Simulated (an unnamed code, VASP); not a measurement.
## TiTe: VASP beside the unnamed code

```
Ti Te
1.0
     3.65514    0.00000    0.00000
     0.00000    3.65514    0.00000
     0.00000    0.00000    3.65514
Ti Te
1 1
Direct
  0.00000 0.00000 0.00000
  0.50000 0.50000 0.50000
```

Change from the starting cell: volume scaled by 1.02.

Alike in both runs: task single point; functional PBE; k mesh 7 × 7 × 7; occupations fermi-dirac, width 0.05 eV; no spin polarisation.

|  | VASP | unnamed code |
| --- | --- | --- |
| version | VASP 6.6.1 | unnamed code |
| potentials or method | VASP PAW PBE potentials, release 64 (Ti_sv, Te), cutoff 500 eV | all-electron LAPW, scalar-relativistic |

|  | VASP | unnamed code | unnamed code less VASP |
| --- | --- | --- | --- |
| gap on the k mesh at the Fermi level (eV) | none | none | - |
| pressure (GPa) | -11.8 | -11.8 | -0.03 |

A gap of «none» marks a metal or a gap that the smearing closes. The unnamed code ran all-electron here, and VASP with PAW potentials.

Spin-orbit coupling is off throughout.

How long it took:

|  | VASP | unnamed code |
| --- | --- | --- |
| wall time | not given | 11 s |
| run on | 1 core | 1 thread |
| processor | Intel Xeon Platinum 8259CL (Skylake/Cascade Lake) | Arm Neoverse N1 |
| launch command | `mpirun -np 1 vasp_std > vasp.out` | `dft run input.yaml --threads 1 --pin off --max-ram 3072MiB --backend cpu --events-out ev --progress --plain --runs-dir out` |

Each time is that of a single run on a host shared with other jobs, which can slow it. A run may also have computed things that aren't shown. The unnamed code was a development build. These times show the scale of the cost.
